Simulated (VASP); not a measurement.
# Ca (Pm-3m) in VASP: single point with PBEsol

Aim: the single point of Ca with PBEsol.

Program: VASP 6.6.1. These are calculated values, not measurements. Logs are shortened: lines on timing, memory, paths and dates and some standing lists are left out, and cuts for length are marked.

## 1. The cell of the first run

It takes space group Pm-3m (No. 221, cubic). Conventional cell: a = 5.709 Å, b = 5.709 Å, c = 5.709 Å, α = 90.00°, β = 90.00°, γ = 90.00°.

This isn't the form of Ca at room conditions, which is fcc.

## 2. Single point, PBEsol

INCAR reads:

```
SYSTEM = Ca
PREC     = Accurate       ! precision mode
ENCUT    = 500            ! plane-wave cutoff, eV
EDIFF    = 1E-6           ! SCF threshold, eV
ISMEAR   = -1             ! smearing method
SIGMA    = 0.15           ! smearing width, eV
LREAL    = .False.        ! projectors in reciprocal space
LASPH    = .True.         ! aspherical terms in the spheres
NELM     = 120            ! most SCF steps
ALGO     = Normal         ! electronic algorithm
ISIF     = 2              ! what is computed and relaxed
LWAVE    = .False.        ! write WAVECAR
LCHARG   = .False.        ! write CHGCAR
GGA      = PS             ! functional
NBANDS   = 11             ! bands
GGA_COMPAT= .False.
```

KPOINTS reads:

```
regular mesh
0
Gamma
  4 4 4
  0 0 0
```

POSCAR reads:

```
Ca
1.0
    5.7086660000      0.0000000000      0.0000000000
    0.0000000000      5.7086660000      0.0000000000
    0.0000000000      0.0000000000      5.7086660000
Ca
1
Direct
    0.5000000000      0.5000000000      0.5000000000
```

Potentials or basis: VASP PAW PBE potentials, release 64 (Ca_sv).

Started as:

```
cat potpaw_PBE.64/Ca_sv/POTCAR > POTCAR
mpirun -np 1 vasp_std > vasp.out
```

OUTCAR:

```text
SYSTEM = Ca
   PREC = Accurate
   ENCUT = 500
   EDIFF = 1E-6
   ISMEAR = -1
   LREAL = .False.
   LASPH = .True.
   NELM = 120
   ISIF = 2
   GGA = PS

 ion  position               nearest neighbor table
   1  0.500  0.500  0.500-

  LATTYP: Found a simple cubic cell.
 ALAT       =     5.7086660000

  Lattice vectors:

 A1 = (   5.7086660000,   0.0000000000,   0.0000000000)
 A2 = (   0.0000000000,   5.7086660000,   0.0000000000)
 A3 = (   0.0000000000,   0.0000000000,   5.7086660000)

Analysis of symmetry for initial positions (statically):
=====================================================================
 Subroutine PRICEL returns:
 Original cell was already a primitive cell.

 Routine SETGRP: Setting up the symmetry group for a
 simple cubic supercell.

 Subroutine GETGRP returns: Found 48 space group operations
 (whereof 48 operations were pure point group operations)
 out of a pool of 48 trial point group operations.

The static configuration has the point symmetry O_h .

Analysis of symmetry for dynamics (positions and initial velocities):
=====================================================================
 Subroutine PRICEL returns:
 Original cell was already a primitive cell.

 Routine SETGRP: Setting up the symmetry group for a
 simple cubic supercell.

 Subroutine GETGRP returns: Found 48 space group operations
 (whereof 48 operations were pure point group operations)
 out of a pool of 48 trial point group operations.

The dynamic configuration has the point symmetry O_h .

 Subroutine INISYM returns: Found 48 space group operations
 (whereof 48 operations are pure point group operations),
 and found     1 'primitive' translations

----------------------------------------------------------------------------------------

                                     Primitive cell

  volume of cell :     186.0390

  direct lattice vectors                    reciprocal lattice vectors
     5.708666000  0.000000000  0.000000000     0.175172273  0.000000000  0.000000000
     0.000000000  5.708666000  0.000000000     0.000000000  0.175172273  0.000000000
     0.000000000  0.000000000  5.708666000     0.000000000  0.000000000  0.175172273

  length of vectors
     5.708666000  5.708666000  5.708666000     0.175172273  0.175172273  0.175172273

  position of ions in fractional coordinates (direct lattice)
     0.500000000  0.500000000  0.500000000

  ion indices of the primitive-cell ions
   primitive index   ion index
                 1           1

----------------------------------------------------------------------------------------

 KPOINTS: regular mesh

Automatic generation of k-mesh.
 Grid dimensions read from file:
 generate k-points for:    4    4    4

 Generating k-lattice:

  Cartesian coordinates                     Fractional coordinates (reciprocal lattice)
     0.043793068  0.000000000  0.000000000     0.250000000  0.000000000  0.000000000
     0.000000000  0.043793068  0.000000000     0.000000000  0.250000000  0.000000000
     0.000000000  0.000000000  0.043793068     0.000000000  0.000000000  0.250000000

  Length of vectors
     0.043793068  0.043793068  0.043793068

  Shift w.r.t. Gamma in fractional coordinates (k-lattice)
     0.000000000  0.000000000  0.000000000

 Subroutine IBZKPT returns following result:
 ===========================================

 Found     10 irreducible k-points:

 Following reciprocal coordinates:
            Coordinates               Weight
  0.000000  0.000000  0.000000      1.000000
  0.250000  0.000000  0.000000      6.000000
  0.500000  0.000000  0.000000      3.000000
  0.250000  0.250000  0.000000     12.000000
  0.500000  0.250000  0.000000     12.000000
  0.500000  0.500000  0.000000      3.000000
  0.250000  0.250000  0.250000      8.000000
  0.500000  0.250000  0.250000     12.000000
  0.500000  0.500000  0.250000      6.000000
  0.500000  0.500000  0.500000      1.000000
   k-points           NKPTS =     10   k-points in BZ     NKDIM =     10   number of bands    NBANDS=     11
   number of dos      NEDOS =    301   number of ions     NIONS =      1
   total plane-waves  NPLWV =  74088
   dimension x,y,z NGX =    42 NGY =   42 NGZ =   42
   dimension x,y,z NGXF=    84 NGYF=   84 NGZF=   84
   ions per type =               1
   NGX,Y,Z   is equivalent  to a cutoff of  12.23, 12.23, 12.23 a.u.
   NGXF,Y,Z  is equivalent  to a cutoff of  24.46, 24.46, 24.46 a.u.
 SYSTEM =  Ca
   PREC   = accura    normal or accurate (medium, high low for compatibility)
   ISTART =      0    job   : 0-new  1-cont  2-samecut
   ICHARG =      2    charge: 1-file 2-atom 10-const
   ISPIN  =      1    spin polarized calculation?
   LNONCOLLINEAR =      F non collinear calculations
   LSORBIT =      F    spin-orbit coupling
   LASPH  =      T    aspherical Exc in radial PAW
   ENCUT  =  500.0 eV  36.75 Ry    6.06 a.u.  10.41 10.41 10.41*2*pi/ulx,y,z
   NELM   =    120;   NELMIN=  2; NELMDL= -5     # of ELM steps
   EDIFF  = 0.1E-05   stopping-criterion for ELM
   LREAL  =      F    real-space projection
   EDIFFG = 0.1E-04   stopping-criterion for IOM
   NSW    =      0    number of steps for IOM
   IBRION =     -1    ionic relax: 0-MD 1-quasi-New 2-CG
   NFREE  =      0    steps in history (QN), initial steepest desc. (CG)
   ISIF   =      2    stress and relaxation
   ISYM   =      2    0-nonsym 1-usesym 2-fastsym
   POTIM  = 0.5000    time-step for ionic-motion
   TEBEG  =    0.0;   TEEND  =   0.0 temperature during run
   PSTRESS=    0.0 pullay stress
   NELECT =      10.0000    total number of electrons
   NUPDOWN=      -1.0000    fix difference up-down
   EMIN   =  10.00;   EMAX   =-10.00  energy-range for DOS
   EFERMI =   0.00;   METHOD = LEGACY
   ISMEAR =    -1;   SIGMA  =   0.15  broadening in eV -4-tet -1-fermi 0-gaus
   EFERMI_NEDOS =   21; number of points for ismear=-14 and -15
   IALGO  =     38    algorithm
   IMIX   =      4    mixing-type and parameters
     AMIX     =   0.40;   BMIX     =  1.00
     AMIX_MAG =   1.60;   BMIX_MAG =  1.00
  volume/ion in A,a.u.               =     186.04      1255.45
  Fermi-wavevector in a.u.,A,eV,Ry     =   0.617836  1.167542  5.193642  0.381722
  Thomas-Fermi vector in A             =   1.676064
   LORBIT       =      0    0 simple, 1 ext, 2 COOP (PROOUT), +10 PAW based schemes
   GGA     = PS    functional components
   LHFCALC =     F    Hartree Fock is set to
   AEXX    =    0.0000 exact exchange contribution
   IVDW    =     0    specifies the selected vdW correction
   LEPSILON=     F    determine dielectric tensor
   LRPA    =     F    only Hartree local field effects (RPA)
 non-spin polarized calculation
  energy-cutoff  :      500.00
  volume of cell :      186.04
 maximum number of plane-waves:      4748
 NGX is ok and might be reduce to    42
   NGX = 21   NGY = 21   NGZ = 21

 number of electron      10.0000005 magnetization

 Free energy of the ion-electron system (eV)
  ---------------------------------------------------
  ext. energy  EPLUGINS =         0.00000000
  ---------------------------------------------------
  free energy    TOTEN  =        -0.31325444 eV

  energy without entropy =       -0.22672154  energy(sigma->0) =       -0.26998799

 E-fermi :  -1.5053     XC(G=0):  -4.0497

 val. band max:       -1.6591658792   @ k =   0.5000   0.5000   0.2500
 cond. band min:      -1.2865114868   @ k =   0.5000   0.0000   0.0000
 fundamental gap:      0.3726543925
 Fermi energy:        -1.5052706780

 k-point     1 :       0.0000    0.0000    0.0000
  band No.  band energies     occupation
      1     -45.5208      2.00000
      2     -26.5151      2.00000
      3     -26.5151      2.00000
      4     -26.5151      2.00000
      5      -3.2758      1.99999
      6      -0.8313      0.02212
      7      -0.8313      0.02212
      8      -0.3122      0.00070
      9      -0.3122      0.00070
     10      -0.3122      0.00070
     11       1.3399      0.00000

 k-point     2 :       0.2500    0.0000    0.0000
  band No.  band energies     occupation
      1     -45.5208      2.00000
      2     -26.5154      2.00000
      3     -26.5151      2.00000
      4     -26.5151      2.00000
      5      -3.0290      1.99992
      6      -0.8885      0.03222
      7      -0.7989      0.01786
      8      -0.3955      0.00122
      9      -0.3955      0.00122
     10      -0.3057      0.00067
     11       0.1690      0.00003

 k-point     3 :       0.5000    0.0000    0.0000
  band No.  band energies     occupation
      1     -45.5207      2.00000
      2     -26.5156      2.00000
      3     -26.5151      2.00000
      4     -26.5151      2.00000
      5      -2.6391      1.99896
      6      -1.2865      0.37743
      7      -0.7655      0.01432
      8      -0.4666      0.00196
      9      -0.4666      0.00196
     10      -0.2990      0.00064
     11      -0.2778      0.00056

 k-point     4 :       0.2500    0.2500    0.0000
  band No.  band energies     occupation
      1     -45.5207      2.00000
      2     -26.5154      2.00000
      3     -26.5154      2.00000
      4     -26.5151      2.00000
      5      -2.7781      1.99959
      6      -0.8270      0.02151
      7      -0.7956      0.01748
      8      -0.5306      0.00301
      9      -0.3924      0.00120
     10      -0.3749      0.00107
     11       0.3524      0.00001
[... 43 lines left out ...]
 k-point     8 :       0.5000    0.2500    0.2500
  band No.  band energies     occupation
      1     -45.5207      2.00000
      2     -26.5155      2.00000
      3     -26.5153      2.00000
      4     -26.5153      2.00000
      5      -2.1046      1.96386
      6      -1.0052      0.06885
      7      -0.6444      0.00641
      8      -0.6095      0.00509
      9      -0.5029      0.00250
     10      -0.3541      0.00093
     11      -0.2647      0.00051

 k-point     9 :       0.5000    0.5000    0.2500
  band No.  band energies     occupation
      1     -45.5207      2.00000
      2     -26.5155      2.00000
      3     -26.5155      2.00000
      4     -26.5153      2.00000
      5      -1.6592      1.47227
      6      -0.8118      0.01945
      7      -0.7194      0.01055
      8      -0.7194      0.01055
      9      -0.3544      0.00093
     10      -0.2669      0.00052
     11      -0.2669      0.00052

 k-point    10 :       0.5000    0.5000    0.5000
  band No.  band energies     occupation
      1     -45.5207      2.00000
      2     -26.5155      2.00000
      3     -26.5155      2.00000
      4     -26.5155      2.00000
      5      -1.1002      0.12591
      6      -0.7496      0.01289
      7      -0.7496      0.01289
      8      -0.7496      0.01289
      9      -0.1973      0.00033
     10      -0.1973      0.00033
     11      -0.0853      0.00015

------------------------ aborting loop because EDIFF is reached ----------------------------------------

  FORCE on cell =-STRESS in cart. coord.  units (eV):
  Direction    XX          YY          ZZ          XY          YZ          ZX
  --------------------------------------------------------------------------------------
  -------------------------------------------------------------------------------------
  Total       -0.7495934     -0.7495934     -0.7495934     -0.0000000     -0.0000000      0.0000000
  in kB       -6.4555377     -6.4555377     -6.4555377     -0.0000000     -0.0000000      0.0000000
  external PRESSURE =      -6.4555377 kB  Pullay stress =       0.0000000 kB

 VOLUME and BASIS-vectors are now :
 -----------------------------------------------------------------------------
  energy-cutoff  :      500.00
  volume of cell :      186.04
      direct lattice vectors                 reciprocal lattice vectors
     5.708666000  0.000000000  0.000000000     0.175172273  0.000000000  0.000000000
     0.000000000  5.708666000  0.000000000     0.000000000  0.175172273  0.000000000
     0.000000000  0.000000000  5.708666000     0.000000000  0.000000000  0.175172273

 POSITION                                       TOTAL-FORCE (eV/Angst)
 -----------------------------------------------------------------------------------
      2.85433      2.85433      2.85433         0.000000      0.000000      0.000000
 -----------------------------------------------------------------------------------
    total drift:                                0.000000     -0.000000     -0.000000

  FREE ENERGIE OF THE ION-ELECTRON SYSTEM (eV)
  ---------------------------------------------------
  free  energy   TOTEN  =        -0.3132544434 eV

  energy  without entropy=       -0.2267215406  energy(sigma->0) =       -0.26998799
```

Wall time 14 s (1 thread of Intel Xeon Platinum 8559C (Emerald Rapids), shared host); peak memory 0.23 GiB.

Results:

- Free energy: -0.3133 eV
- Pressure: -0.6 GPa
- Band gap on the k mesh: zero (bands 5 and 6 overlap by 0.19 eV)

Levels at points of the mesh, in eV from the Fermi level:
| k point | band 3 | band 4 | band 5 | band 6 | band 7 | band 8 |
| --- | --- | --- | --- | --- | --- | --- |
| (0.00, 0.00, 0.00) | -25.01 | -25.01 | -1.77 | 0.67 | 0.67 | 1.19 |
| (0.50, 0.00, 0.00) | -25.01 | -25.01 | -1.13 | 0.22 | 0.74 | 1.04 |
| (0.50, 0.50, 0.00) | -25.01 | -25.01 | -0.47 | 0.63 | 0.84 | 0.84 |
| (0.50, 0.50, 0.50) | -25.01 | -25.01 | 0.41 | 0.76 | 0.76 | 0.76 |

Caveat: the PAW data sets were made with another functional, which shifts forces and pressure a little.

The gap in the log of VASP goes by the Fermi energy; the results here count the filled bands.